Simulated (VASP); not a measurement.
# GaN (P6_3mc) in VASP: notebook, part 2 of 2

VASP 6.6.1. Earlier steps stand in the parts before.

## 5. Single point, PBE

Input file INCAR:

```
PREC = Accurate
ENCUT = 600
EDIFF = 1E-6
ISMEAR = 0
SIGMA = 0.01
LREAL = False
LASPH = True
NELM = 120
ALGO = Normal
ISIF = 2
LWAVE = False
LCHARG = False
GGA = PE
NBANDS = 26
GGA_COMPAT = False
```

Input file KPOINTS:

```
regular mesh
0
Gamma
  8 8 5
```

Input file POSCAR:

```
GaN
1.0
    3.2183809660      0.0000000000      0.0000000000
   -1.6091904830      2.7871996756      0.0000000000
    0.0000000000      0.0000000000      5.2429781374
Ga N
2 2
Direct
    0.3333333333      0.6666666667      0.0000775703
    0.6666666667      0.3333333333      0.5000775703
    0.3333333333      0.6666666667      0.4261224297
    0.6666666667      0.3333333333      0.9261224297
```

Potentials or basis: VASP PAW PBE potentials, release 64 (Ga_d, N).

The run is started by

```bash
$ cat potpaw_PBE.64/Ga_d/POTCAR potpaw_PBE.64/N/POTCAR > POTCAR
$ mpirun -np 1 vasp_std > vasp.out
```

OUTCAR:

```text
PREC = Accurate
   ENCUT = 600
   EDIFF = 1E-6
   ISMEAR = 0
   LREAL = False
   LASPH = True
   NELM = 120
   ISIF = 2
   GGA = PE

 ion  position               nearest neighbor table
   1  0.333  0.667  0.000-   4 1.90   4 1.90   4 1.90   3 2.23
   2  0.667  0.333  0.500-   3 1.90   3 1.90   3 1.90   4 2.23
   3  0.333  0.667  0.426-   2 1.90   2 1.90   2 1.90   1 2.23
   4  0.667  0.333  0.926-   1 1.90   1 1.90   1 1.90   2 2.23

  LATTYP: Found a hexagonal cell.
 ALAT       =     3.2183809660
 C/A-ratio  =     1.6290731870

  Lattice vectors:

 A1 = (   3.2183809660,   0.0000000000,   0.0000000000)
 A2 = (  -1.6091904830,   2.7871996756,   0.0000000000)
 A3 = (   0.0000000000,   0.0000000000,   5.2429781374)

Analysis of symmetry for initial positions (statically):
=====================================================================
 Subroutine PRICEL returns:
 Original cell was already a primitive cell.

 Routine SETGRP: Setting up the symmetry group for a
 hexagonal supercell.

 Subroutine GETGRP returns: Found 12 space group operations
 (whereof  6 operations were pure point group operations)
 out of a pool of 24 trial point group operations.

The static configuration has the point symmetry C_3v.
 The point group associated with its full space group is C_6v.

Analysis of symmetry for dynamics (positions and initial velocities):
=====================================================================
 Subroutine PRICEL returns:
 Original cell was already a primitive cell.

 Routine SETGRP: Setting up the symmetry group for a
 hexagonal supercell.

 Subroutine GETGRP returns: Found 12 space group operations
 (whereof  6 operations were pure point group operations)
 out of a pool of 24 trial point group operations.

The dynamic configuration has the point symmetry C_3v.
 The point group associated with its full space group is C_6v.

 Subroutine INISYM returns: Found 12 space group operations
 (whereof  6 operations are pure point group operations),
 and found     1 'primitive' translations

----------------------------------------------------------------------------------------

                                     Primitive cell

  volume of cell :      47.0309

  direct lattice vectors                    reciprocal lattice vectors
     3.218380966  0.000000000  0.000000000     0.310715236  0.179391525  0.000000000
    -1.609190483  2.787199676  0.000000000     0.000000000  0.358783050  0.000000000
     0.000000000  0.000000000  5.242978137     0.000000000  0.000000000  0.190731293

  length of vectors
     3.218380966  3.218380966  5.242978137     0.358783050  0.358783050  0.190731293

  position of ions in fractional coordinates (direct lattice)
     0.333333333  0.666666667  0.000077570
     0.666666667  0.333333333  0.500077570
     0.333333333  0.666666667  0.426122430
     0.666666667  0.333333333  0.926122430

  ion indices of the primitive-cell ions
   primitive index   ion index
                 1           1
                 2           2
                 3           3
                 4           4

----------------------------------------------------------------------------------------

 KPOINTS: regular mesh

Automatic generation of k-mesh.
 Grid dimensions read from file:
 generate k-points for:    8    8    5

 Generating k-lattice:

  Cartesian coordinates                     Fractional coordinates (reciprocal lattice)
     0.038839404  0.022423941  0.000000000     0.125000000  0.000000000  0.000000000
     0.000000000  0.044847881  0.000000000     0.000000000  0.125000000  0.000000000
     0.000000000  0.000000000  0.038146259     0.000000000  0.000000000  0.200000000

  Length of vectors
     0.044847881  0.044847881  0.038146259

  Shift w.r.t. Gamma in fractional coordinates (k-lattice)
     0.000000000  0.000000000  0.000000000

 Subroutine IBZKPT returns following result:
 ===========================================

 Found     30 irreducible k-points:

 Following reciprocal coordinates:
            Coordinates               Weight
  0.000000  0.000000  0.000000      1.000000
  0.125000  0.000000  0.000000      6.000000
  0.250000  0.000000  0.000000      6.000000
  0.375000  0.000000  0.000000      6.000000
  0.500000  0.000000  0.000000      3.000000
  0.125000  0.125000  0.000000      6.000000
[... 16 lines left out ...]
  0.250000  0.000000  0.400000     12.000000
  0.375000  0.000000  0.400000     12.000000
 [... further k-points ...]
   k-points           NKPTS =     30   k-points in BZ     NKDIM =     30   number of bands    NBANDS=     26
   number of dos      NEDOS =    301   number of ions     NIONS =      4
   total plane-waves  NPLWV =  32928
   dimension x,y,z NGX =    28 NGY =   28 NGZ =   42
   dimension x,y,z NGXF=    56 NGYF=   56 NGZF=   84
   ions per type =               2   2
   NGX,Y,Z   is equivalent  to a cutoff of  14.46, 14.46, 13.32 a.u.
   NGXF,Y,Z  is equivalent  to a cutoff of  28.93, 28.93, 26.63 a.u.
 SYSTEM =  unknown system
   PREC   = accura    normal or accurate (medium, high low for compatibility)
   ISTART =      0    job   : 0-new  1-cont  2-samecut
   ICHARG =      2    charge: 1-file 2-atom 10-const
   ISPIN  =      1    spin polarized calculation?
   LNONCOLLINEAR =      F non collinear calculations
   LSORBIT =      F    spin-orbit coupling
   LASPH  =      T    aspherical Exc in radial PAW
   ENCUT  =  600.0 eV  44.10 Ry    6.64 a.u.   6.43  6.43 10.47*2*pi/ulx,y,z
   NELM   =    120;   NELMIN=  2; NELMDL= -5     # of ELM steps
   EDIFF  = 0.1E-05   stopping-criterion for ELM
   LREAL  =      F    real-space projection
   EDIFFG = 0.1E-04   stopping-criterion for IOM
   NSW    =      0    number of steps for IOM
   IBRION =     -1    ionic relax: 0-MD 1-quasi-New 2-CG
   NFREE  =      0    steps in history (QN), initial steepest desc. (CG)
   ISIF   =      2    stress and relaxation
   ISYM   =      2    0-nonsym 1-usesym 2-fastsym
   POTIM  = 0.5000    time-step for ionic-motion
   TEBEG  =    0.0;   TEEND  =   0.0 temperature during run
   PSTRESS=    0.0 pullay stress
   NELECT =      36.0000    total number of electrons
   NUPDOWN=      -1.0000    fix difference up-down
   EMIN   =  10.00;   EMAX   =-10.00  energy-range for DOS
   EFERMI =   0.00;   METHOD = LEGACY
   ISMEAR =     0;   SIGMA  =   0.01  broadening in eV -4-tet -1-fermi 0-gaus
   EFERMI_NEDOS =   21; number of points for ismear=-14 and -15
   IALGO  =     38    algorithm
   IMIX   =      4    mixing-type and parameters
     AMIX     =   0.40;   BMIX     =  1.00
     AMIX_MAG =   1.60;   BMIX_MAG =  1.00
  volume/ion in A,a.u.               =      11.76        79.35
  Fermi-wavevector in a.u.,A,eV,Ry     =   1.497549  2.829958 30.513160  2.242654
  Thomas-Fermi vector in A             =   2.609423
   LORBIT       =      0    0 simple, 1 ext, 2 COOP (PROOUT), +10 PAW based schemes
   GGA     = PE    functional components
   LHFCALC =     F    Hartree Fock is set to
   AEXX    =    0.0000 exact exchange contribution
   IVDW    =     0    specifies the selected vdW correction
   LEPSILON=     F    determine dielectric tensor
   LRPA    =     F    only Hartree local field effects (RPA)
 non-spin polarized calculation
 Gauss-broadening in eV      SIGMA  =   0.01
  energy-cutoff  :      600.00
  volume of cell :       47.03
 maximum number of plane-waves:      1593
 NGX is ok and might be reduce to    28

 number of electron      36.0000004 magnetization

 Free energy of the ion-electron system (eV)
  ---------------------------------------------------
  ext. energy  EPLUGINS =         0.00000000
  ---------------------------------------------------
  free energy    TOTEN  =       -23.89293327 eV

  energy without entropy =      -23.89293327  energy(sigma->0) =      -23.89293327

 E-fermi :   5.3821     XC(G=0): -11.5053

 val. band max:        5.3070038632   @ k =   0.0000   0.0000   0.0000
 cond. band min:       6.8322211120   @ k =   0.0000   0.0000   0.0000
 fundamental gap:      1.5252172488
 Fermi energy:         5.3820981019

 k-point     1 :       0.0000    0.0000    0.0000
  band No.  band energies     occupation
      1     -10.8860      2.00000
      2     -10.1676      2.00000
      3      -8.4945      2.00000
      4      -8.4945      2.00000
      5      -8.4634      2.00000
      6      -8.4634      2.00000
[... 18 lines left out ...]
     25      16.2654      0.00000
     26      16.2654      0.00000
[... 644 lines left out ...]
      4      -8.3937      2.00000
      5      -8.3362      2.00000
      6      -8.3034      2.00000
[... 18 lines left out ...]
     25      17.4154      0.00000
     26      17.9603      0.00000

 [... further k-points ...]
[... 5 lines left out ...]
  --------------------------------------------------------------------------------------
  -------------------------------------------------------------------------------------
  Total        2.2524482      2.2524482     -1.1976760      0.0000000     -0.0000000      0.0000000
  in kB       76.7329351     76.7329351    -40.8005816      0.0000000     -0.0000000      0.0000000
  external PRESSURE =      37.5550962 kB  Pullay stress =       0.0000000 kB

 VOLUME and BASIS-vectors are now :
 -----------------------------------------------------------------------------
  energy-cutoff  :      600.00
  volume of cell :       47.03
      direct lattice vectors                 reciprocal lattice vectors
     3.218380966  0.000000000  0.000000000     0.310715236  0.179391525  0.000000000
    -1.609190483  2.787199676  0.000000000     0.000000000  0.358783050  0.000000000
     0.000000000  0.000000000  5.242978137     0.000000000  0.000000000  0.190731293

 POSITION                                       TOTAL-FORCE (eV/Angst)
 -----------------------------------------------------------------------------------
     -0.00000      1.85813      0.00041         0.000000     -0.000000      1.248724
      1.60919      0.92907      2.62190        -0.000000      0.000000      1.248724
     -0.00000      1.85813      2.23415        -0.000000      0.000000     -1.248724
      1.60919      0.92907      4.85564         0.000000     -0.000000     -1.248724
 -----------------------------------------------------------------------------------
    total drift:                                0.000000      0.000001     -0.000302

  FREE ENERGIE OF THE ION-ELECTRON SYSTEM (eV)
  ---------------------------------------------------
  free  energy   TOTEN  =       -23.8929332682 eV

  energy  without entropy=      -23.8929332682  energy(sigma->0) =      -23.89293327
```

OSZICAR:

```text
N       E                     dE             d eps       ncg     rms          rms(c)
DAV:   1     0.303982934880E+03    0.30398E+03   -0.19177E+04  1658   0.279E+03
DAV:   2     0.125688294592E+02   -0.29141E+03   -0.27531E+03  1672   0.530E+02
DAV:   3    -0.266402578695E+02   -0.39209E+02   -0.38639E+02  1940   0.154E+02
DAV:   4    -0.280062261926E+02   -0.13660E+01   -0.13595E+01  1766   0.313E+01
DAV:   5    -0.280383910332E+02   -0.32165E-01   -0.32128E-01  1968   0.458E+00    0.111E+01
DAV:   6    -0.238120213374E+02    0.42264E+01   -0.11144E+01  2592   0.511E+01    0.307E+00
DAV:   7    -0.239129069084E+02   -0.10089E+00   -0.14616E+00  1686   0.984E+00    0.271E+00
DAV:   8    -0.239075648184E+02    0.53421E-02   -0.16708E-01  2580   0.545E+00    0.840E-01
DAV:   9    -0.238922947028E+02    0.15270E-01   -0.52087E-02  2538   0.376E+00    0.366E-01
DAV:  10    -0.238929519073E+02   -0.65720E-03   -0.53965E-03  1654   0.511E-01    0.661E-02
DAV:  11    -0.238929339883E+02    0.17919E-04   -0.46316E-04  2266   0.406E-01    0.520E-02
DAV:  12    -0.238929356307E+02   -0.16424E-05   -0.53670E-05  1658   0.539E-02    0.476E-02
DAV:  13    -0.238929326089E+02    0.30218E-05   -0.60632E-05  2364   0.761E-02    0.303E-02
DAV:  14    -0.238929332682E+02   -0.65929E-06   -0.91427E-06  1704   0.232E-02
   1 F= -.23892933E+02 E0= -.23892933E+02  d E =-.569877E-29
```

It took 80 s on 1 thread of Intel Xeon 8259CL, shared host; peak memory 0.19 GiB.

What came out:

```yaml
Free_energy: -23.8929 eV
Pressure: 3.8 GPa
Largest_force: 1.249 eV/Å
Band_gap_on_the_k_mesh: 1.53 eV
```

Forces in eV/Å, atoms in the order of the input:
```
Ga   0.000  0.000  1.249
Ga   0.000  0.000  1.249
N    0.000  0.000 -1.249
N    0.000  0.000 -1.249
```

Caveat: the stress differs along the axes, from -4 to 8 GPa; forces of over 1 eV/Å act on the atoms, so gaps and moduli don't describe the material at rest.

## 6. Summary

| cell | gap on the mesh (eV) | pressure (GPa) | largest force (eV/Å) |
| --- | --- | --- | --- |
| as given, atomic positions A | 1.72 | 0.0 | - |
| as given, atomic positions B | 1.56 | 1.3 | 0.96 |
| as given, atomic positions C | 1.53 | 3.8 | 1.25 |

Alike in all rows: task single point; level PBE; potentials or basis VASP PAW PBE potentials, release 64 (Ga_d, N); no spin polarisation; k mesh 8 × 8 × 5; cutoff (eV) 600; smearing gaussian 0.01 eV.

Caveats: the stress differs along the axes, from -4 to 4 GPa (at least some runs); the stress differs along the axes, from -4 to 8 GPa (at least some runs); forces of over 1 eV/Å act on the atoms, so gaps and moduli don't describe the material at rest (at least some runs).

Absolute energies hang on the potentials; compare differences alone.
